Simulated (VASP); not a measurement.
A run of VASP 6.6.1:

The input INCAR:

```
SYSTEM = B8P9
  PREC = Accurate
  ENCUT = 520
  EDIFF = 1E-6
  ISMEAR = 0
  SIGMA = 0.01
  LREAL = Auto
  LASPH = .TRUE.
  NELM = 150
  ALGO = Normal
  ISIF = 2
  LWAVE = .FALSE.
  LCHARG = .FALSE.
  ISPIN = 2
  MAGMOM = 0.091 0.091 0.091 0 0 0.091 0.091 0.091 0 0 0 0.091 0 0.091 0.091 0.091 0.091
  LORBIT = 11
  GGA = PE
  IBRION = 2
  NSW = 65
  EDIFFG = -0.025
  NELECT = 67.0
```

File KPOINTS:

```
regular mesh
0
G
  3 3 3
  0 0 0
```

POSCAR

```
B8P9
1.0
    0.0000000000      4.5481927936     -4.5481927936
    4.5481927936      4.5481927936      0.0000000000
    4.5481927936      0.0000000000     -4.5481927936
B P
8 9
Direct
    0.4952924545      0.4952924545      0.0047075455
    0.4952924545      0.0047075455      0.0047075455
    1.0047075455      0.4952924545      0.0047075455
    1.0000000000      0.0000000000      0.0000000000
    0.5000000000      0.5000000000      0.5000000000
    0.4952924545      0.0047075455      0.4952924545
    1.0047075455      0.4952924545      0.4952924545
    1.0047075455      0.0047075455      0.4952924545
    0.3759288025      0.3759288025      0.3759288025
    0.3759288025      0.8722135924      0.3759288025
    0.8722135924      0.3759288025      0.3759288025
    0.8842854152      0.8842854152      0.3471437545
    0.3759288025      0.3759288025      0.8722135924
    0.3471437545      0.8842854152      0.8842854152
    0.8842854152      0.3471437545      0.8842854152
    0.8842854152      0.8842854152      0.8842854152
    0.7500000000      0.7500000000      0.7500000000
```

Potentials or basis: VASP PAW PBE potentials, release 64 (B, P).

The run is started by

```console
$ cat potpaw_PBE.64/B/POTCAR potpaw_PBE.64/P/POTCAR > POTCAR
$ mpirun -np 1 vasp_std > vasp.out
```

Hardware: 1 thread of Oxide Virtual Turin-like Processor, with other jobs on the host.

Question: Estimate the wall time of this run.

Answer: Wall time 6.6 min on 1 thread of Oxide Virtual Turin-like Processor, on a shared host, peak memory 0.37 GiB. Counts: scf iterations 33, k points 4, ion steps 4.
